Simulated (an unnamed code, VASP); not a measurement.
# SiC in VASP and in the unnamed code

```
CELL_PARAMETERS angstrom
3.07520 0.00000 0.00000
-1.53760 2.66320 0.00000
0.00000 0.00000 28.24743
ATOMIC_POSITIONS crystal
C 0.33333 0.66667 0.26551
C 0.66667 0.33333 0.35487
C 0.33333 0.66667 0.44422
C 0.66667 0.33333 0.53358
C 0.33333 0.66667 0.62294
C 0.66667 0.33333 0.71229
Si 0.66667 0.33333 0.28771
Si 0.33333 0.66667 0.37706
Si 0.66667 0.33333 0.46642
Si 0.33333 0.66667 0.55578
Si 0.66667 0.33333 0.64513
Si 0.33333 0.66667 0.73449
```

Alike in both runs: task single point; functional r2SCAN; k mesh 13 × 13 × 1; occupations gaussian, width 0.05 eV; no spin polarisation.

|  | VASP | unnamed code |
| --- | --- | --- |
| version | VASP 6.6.1 | unnamed code |
| potentials or method | VASP PAW PBE potentials, release 64 (C, Si) | scalar-relativistic, plane waves, PAW |
| plane-wave cutoff (eV) | 520 | 500 |
| valence electrons in the cell | 48 | 48 |

```tsv
	VASP	unnamed code	unnamed code less VASP
gap on the k mesh at the Fermi level (eV)	none	none	-
rms of the force components (eV/Å)	0.687	0.687	+0.0003
```

VASP's potentials were made for PBE, not for r2SCAN. A gap of «none» marks a metal or a gap that the smearing closes. The unnamed code's warnings: vacuum below fermi.

How long it took:

- unnamed code: 86 s of wall time on 1 thread of an Arm Neoverse V1, started by `dft run input.yaml --threads 1 --pin off --max-ram 2560MiB --backend cpu --events-out ev --progress --plain --runs-dir out`.

Each run was timed once on a shared host, so it is rough. A time includes anything else that the run computed. The unnamed code was a development build. These times show the scale of the cost.
